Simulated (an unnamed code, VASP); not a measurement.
One calculation of CsO, two programs

The input INCAR:

```
SYSTEM = CsO
ALGO = Normal
EDIFF = 1E-6
ENCUT = 520
ISIF = 2
ISMEAR = 0
LASPH = .TRUE.
LCHARG = .TRUE.
LELF = .TRUE.
LREAL = .FALSE.
LVHAR = .TRUE.
LWAVE = .FALSE.
NBANDS = 23
NELM = 80
PREC = Accurate
SIGMA = 0.05
```

Contents of KPOINTS:

```
k-points
0
G
  8 8 8
  0 0 0
```

File POSCAR:

```
CsO
1.0
   -2.1069750000      3.1346250000      3.6645375000
    2.1069750000     -3.1346250000      3.6645375000
    2.1069750000      3.1346250000     -3.6645375000
Cs O
2 2
Direct
    0.2500000000      0.2500000000      0.0000000000
    0.7500000000      0.7500000000      0.0000000000
    0.6200000000      0.0000000000      0.6200000000
    0.3800000000      0.0000000000      0.3800000000
```

Input for the unnamed code:

```yaml
crystal:
  lattice:
    - [-2.106975, 3.134625, 3.6645375]
    - [2.106975, -3.134625, 3.6645375]
    - [2.106975, 3.134625, -3.6645375]
  atoms:
    - { symbol: Cs, position: [0.25, 0.25, 0.0] }
    - { symbol: Cs, position: [0.75, 0.75, 0.0] }
    - { symbol: O, position: [0.62, 0.0, 0.62] }
    - { symbol: O, position: [0.38, 0.0, 0.38] }
basis:
  ecutwfc: 420
kpoints:
  mp_grid: { grid: [8, 8, 8] }
hamiltonian:
  xc: lda
scf:
  occupations: { method: gaussian, width: 0.05 }
output:
  forces: true
  stress: true
  eigenvalues: true
```

Change from the starting cell: strain -0.025 along x and y, -0.025 along z, atoms carried along.

Alike in both runs: task single point; functional LDA; k mesh 8 × 8 × 8; occupations gaussian, width 0.05 eV; no spin polarisation.

```csv
,VASP,unnamed code
version,VASP 6.6.1,unnamed code
potentials or method,"VASP PAW LDA potentials, release 64 (Cs_sv, O)","scalar-relativistic, plane waves, PAW"
plane-wave cutoff (eV),520,420
valence electrons in the cell,30,30
```

```csv
,VASP,unnamed code,unnamed code less VASP
gap on the k mesh at the Fermi level (eV),1.70,1.71,+0.008
least direct gap on the mesh (eV),1.87,1.88,+0.011
pressure (GPa),-0.9,-1.4,-0.48
"traceless stress, the component that is largest in VASP (GPa)",-0.90,-1.21,-0.310
rms of the force components (eV/Å),0.232,0.340,+0.1081
```

LDA's correlation is that of Perdew and Zunger in VASP and of Perdew and Wang (1992) in the unnamed code. Atom by atom the forces differ by 0.108 eV/Å (rms over components).

Neither program's run includes spin-orbit coupling.

Time and hardware:

- unnamed code: 9.1 s of wall time on 1 thread of an Arm Neoverse V2, started by `dft run input.yaml --threads 1 --pin off --max-ram 2560MiB --backend cpu --events-out ev --progress --plain --runs-dir out`.

Each time is that of a single run on a shared host, so it is rough. A time includes anything else that the run computed. The unnamed code was a development build. These times show the scale of the cost.
